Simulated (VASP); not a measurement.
CaMg2O3:

```
CELL_PARAMETERS angstrom
4.11827 0.00000 0.00000
-2.05914 3.56653 0.00000
0.00000 0.00000 6.60807
ATOMIC_POSITIONS crystal
Ca 0.00000 0.00000 0.00000
Mg 0.33333 0.66667 0.25575
Mg 0.66667 0.33333 0.74425
O 0.33333 0.66667 0.64600
O 0.66667 0.33333 0.35400
O 0.00000 0.00000 0.50000
```

The cell was generated, and may not be a known phase.

```yaml
Program: VASP 6.6.1
Task: relaxation of cell and atoms
Functional: PBE
Potentials_or_basis: VASP PAW PBE potentials, release 64 (Ca_sv, Mg, O)
Cutoff: 600 eV
k_mesh: 6 × 6 × 4
Occupations: gaussian, width 0.1 eV
Spin: collinear spin, ferromagnetic start
Starting_moments: "[0.0, 0.0, 0.0, 1.0, 1.0, 1.0] μB"
```

At the start: pressure -7.9 GPa; volume 16.18 Å³/atom.

How do energy, volume and symmetry change on relaxing?

Over 33 steps the energy falls by 2454.5 meV/atom and the volume is 11.06 Å³/atom (-31.7 %); space group P-3m1 (No. 164, to 0.1 Å) before and after; moment 0.00 μB per cell.

The path:
| step | energy change (eV) | largest force (eV/Å) | pressure (GPa) | volume (Å³) |
| --- | --- | --- | --- | --- |
| 1 | 0.0000 | 4.7939 | -7.86 | 97.06 |
| 2 | -3.3540 | 4.7470 | -7.49 | 86.30 |
| 3 | -6.2567 | 13.6692 | 51.02 | 58.42 |
| 4 | -6.3308 | 4.9463 | 0.72 | 73.23 |
| 5 | -7.8403 | 7.2590 | 14.90 | 65.58 |
| 6 | -9.5901 | 5.4386 | 11.41 | 64.91 |
| 7 | -10.6982 | 2.3828 | 9.62 | 63.94 |
| 8 | -10.7097 | 2.5223 | 9.70 | 63.84 |
| 9 | -11.1222 | 1.3152 | 1.84 | 66.14 |
| 10 | -11.2929 | 0.7220 | -3.67 | 68.36 |
| 11 | -11.2553 | 0.7273 | -11.08 | 72.91 |
| 12 | -11.3262 | 0.6555 | -7.58 | 70.42 |
| 13 | -11.5796 | 0.6525 | -5.47 | 68.65 |
| 14 | -12.3243 | 0.6478 | 4.92 | 63.22 |
| 15 | -12.0358 | 1.4359 | 54.88 | 52.04 |
| 16 | -12.7059 | 0.3658 | 18.12 | 58.96 |
| 17 | -12.6749 | 0.5221 | 31.80 | 55.84 |
| 18 | -12.7247 | 0.3416 | 26.81 | 56.88 |
| 19 | -12.7980 | 0.4278 | 27.64 | 56.75 |
| 20 | -12.9800 | 0.7369 | 30.41 | 56.33 |
| 21 | -13.0979 | 1.5552 | 37.22 | 55.32 |
| 22 | -13.4019 | 1.5745 | 32.44 | 56.38 |
| 23 | -14.0554 | 1.6109 | 20.15 | 59.58 |
| 24 | -14.3170 | 1.5785 | 2.72 | 66.00 |
| 25 | -14.3707 | 1.6059 | 6.92 | 64.17 |
| 26 | -14.4610 | 1.3854 | 5.63 | 64.57 |
| 27 | -14.6337 | 0.7390 | 2.16 | 65.78 |
| 28 | -14.5922 | 0.4450 | -3.15 | 68.14 |
| 29 | -14.6732 | 0.4362 | -0.39 | 66.81 |
| 30 | -14.6938 | 0.3394 | -0.45 | 66.77 |
| 31 | -14.7257 | 0.0462 | -0.65 | 66.64 |
| 32 | -14.7265 | 0.0219 | -0.67 | 66.61 |
| 33 | -14.7272 | 0.0119 | -0.12 | 66.33 |

Final structure:
```
CELL_PARAMETERS angstrom
3.14900 0.00000 0.00000
-1.57450 2.72711 0.00000
0.00000 0.00000 7.72410
ATOMIC_POSITIONS crystal
Ca 0.00000 0.00000 0.00000
Mg 0.33333 0.66667 0.34406
Mg 0.66667 0.33333 0.65594
O 0.33333 0.66667 0.81078
O 0.66667 0.33333 0.18922
O 0.00000 0.00000 0.50000
```

Caveat: the volume moved by over 15 % at a fixed basis, so the end points are rough.

The PBE cell relaxation behind this (6 atoms in its input) needed 66 min of wall time on one MPI rank of Intel Xeon 8259CL. The command was `mpirun -np 1 vasp_std > vasp.out`. The host was shared with other jobs, which can slow a run.
